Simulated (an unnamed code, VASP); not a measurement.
# SnO in VASP and in the unnamed code

File INCAR:

```
PREC = Accurate
ENCUT = 600
EDIFF = 1E-6
ISMEAR = 0
SIGMA = 0.05
LREAL = False
LASPH = True
NELM = 120
ALGO = Normal
ISIF = 2
LWAVE = False
LCHARG = True
GGA = PS
IVDW = 12
LELF = True
LVHAR = True
NBANDS = 28
GGA_COMPAT = False
```

File KPOINTS:

```
Automatic mesh
0
Gamma
  8 6 6
```

Contents of POSCAR:

```
SnO
1.0
    3.3550050000      0.0000000000      0.0000000000
    0.0000000000      5.6741040000      0.0000000000
    0.0000000000      0.0000000000      4.2219700000
Sn O
2 2
Direct
    0.0000000000      0.2319090000      0.5131440000
    0.5000000000      0.7680910000      0.0131440000
    0.0000000000      0.8912500000      0.8789707526
    0.5000000000      0.1087500000      0.2368570000
```

Input for the unnamed code:

```yaml
crystal:
  lattice:
    - [3.355005, 0.0, 0.0]
    - [0.0, 5.674104, 0.0]
    - [0.0, 0.0, 4.22197]
  atoms:
    - { symbol: Sn, position: [0.0, 0.231909, 0.513144] }
    - { symbol: Sn, position: [0.5, 0.768091, 0.013144] }
    - { symbol: O, position: [0.0, 0.89125, 0.8789707526] }
    - { symbol: O, position: [0.5, 0.10875, 0.236857] }
basis:
  ecutwfc: 420
kpoints:
  mp_grid: { grid: [8, 6, 6] }
hamiltonian:
  xc: pbesol
  dispersion: d3bj
scf:
  occupations: { method: gaussian, width: 0.05 }
output:
  forces: true
  stress: true
  eigenvalues: true
```

Alike in both runs: task single point; functional PBEsol; dispersion D3(BJ); k mesh 8 × 6 × 6; occupations gaussian, width 0.05 eV; no spin polarisation.

|  | VASP | unnamed code |
| --- | --- | --- |
| version | VASP 6.6.1 | unnamed code |
| potentials or method | VASP PAW PBE potentials, release 64 (Sn_d, O) | scalar-relativistic, plane waves, PAW |
| plane-wave cutoff (eV) | 600 | 420 |
| valence electrons in the cell | 40 | 40 |

```tsv
	VASP	unnamed code	unnamed code less VASP
gap on the k mesh at the Fermi level (eV)	1.03	1.04	+0.012
least direct gap on the mesh (eV)	1.80	1.81	+0.016
pressure (GPa)	5.2	5.0	-0.13
traceless stress, the component that is largest in VASP (GPa)	10.13	9.98	-0.147
rms of the force components (eV/Å)	1.870	1.853	-0.0172
```

VASP's potentials were made for PBE, not for PBEsol. Atom by atom the forces differ by 0.033 eV/Å (rms over components).

Run times:

- unnamed code: 31 s of wall time on 1 thread of an Intel Xeon at 2.5 GHz (Skylake/Cascade Lake), started by `dft run input.yaml --threads 1 --pin off --max-ram 2560MiB --backend cpu --events-out ev --progress --plain --runs-dir out`.

Each run was timed once on a host shared with other jobs, which can slow it. A run may also have computed things that aren't shown. The unnamed code was a development build. These times show the scale of the cost.
